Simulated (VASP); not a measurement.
HfO2:

```
CELL_PARAMETERS angstrom
3.55802 0.00000 0.00000
0.00000 3.55802 0.00000
0.00000 0.00000 5.17186
ATOMIC_POSITIONS crystal
Hf 0.00000 0.00000 0.00000
Hf 0.50000 0.50000 0.50000
O 0.00000 0.50000 0.19721
O 0.50000 0.00000 0.30279
O 0.50000 0.00000 0.80279
O 0.00000 0.50000 0.69721
```

| Item | Value |
| --- | --- |
| Program | VASP 6.6.1 |
| Task | relaxation of cell and atoms |
| Functional | PBE |
| Potentials or basis | VASP PAW PBE potentials, release 64 (Hf_pv, O) |
| Cutoff | 600 eV |
| k mesh | 8 × 8 × 5 |
| Occupations | fermi-dirac, width 0.05 eV |
| Spin | no spin polarisation |
| Hubbard terms | Hf d U = 2.0 eV |

At the start: pressure 12.4 GPa; volume 10.91 Å³/atom.

Where does the relaxation end?

Over 13 steps the energy falls by 21.6 meV/atom and the volume is 11.34 Å³/atom (+3.9 %); space group P4_2/nmc (No. 137, to 0.1 Å) before and after.

Step by step:
| step | energy change (eV) | largest force (eV/Å) | pressure (GPa) | volume (Å³) |
| --- | --- | --- | --- | --- |
| 1 | 0.0000 | 0.4034 | 12.40 | 65.47 |
| 2 | 0.1551 | 0.2755 | -15.45 | 73.81 |
| 3 | -0.1226 | 0.0926 | -0.53 | 68.65 |
| 4 | -0.1226 | 0.1008 | -0.06 | 68.55 |
| 5 | -0.1242 | 0.0872 | -0.02 | 68.48 |
| 6 | -0.1276 | 0.0467 | 0.09 | 68.27 |
| 7 | -0.1286 | 0.0226 | 0.42 | 67.85 |
| 8 | -0.1291 | 0.0002 | 0.29 | 68.00 |
| 9 | -0.1276 | 0.0183 | -1.12 | 68.30 |
| 10 | -0.1295 | 0.0059 | -0.13 | 68.09 |
| 11 | -0.1295 | 0.0058 | -0.16 | 68.10 |
| 12 | -0.1293 | 0.0117 | 0.35 | 67.94 |
| 13 | -0.1295 | 0.0001 | 0.02 | 68.05 |

Final structure:
```
Hf O
1.0
     3.61422    0.00000    0.00000
     0.00000    3.61422    0.00000
     0.00000    0.00000    5.20916
Hf O
2 4
Direct
  0.00000 0.00000 0.00000
  0.50000 0.50000 0.50000
  0.00000 0.50000 0.20534
  0.50000 0.00000 0.29466
  0.50000 0.00000 0.79466
  0.00000 0.50000 0.70534
```

Cost: the PBE+U cell relaxation behind this (6 atoms in its input) took 14 min on one MPI rank of AMD EPYC 7R43 (Zen 3). The command was `mpirun -np 1 vasp_std > vasp.out`. The host was shared with other jobs.
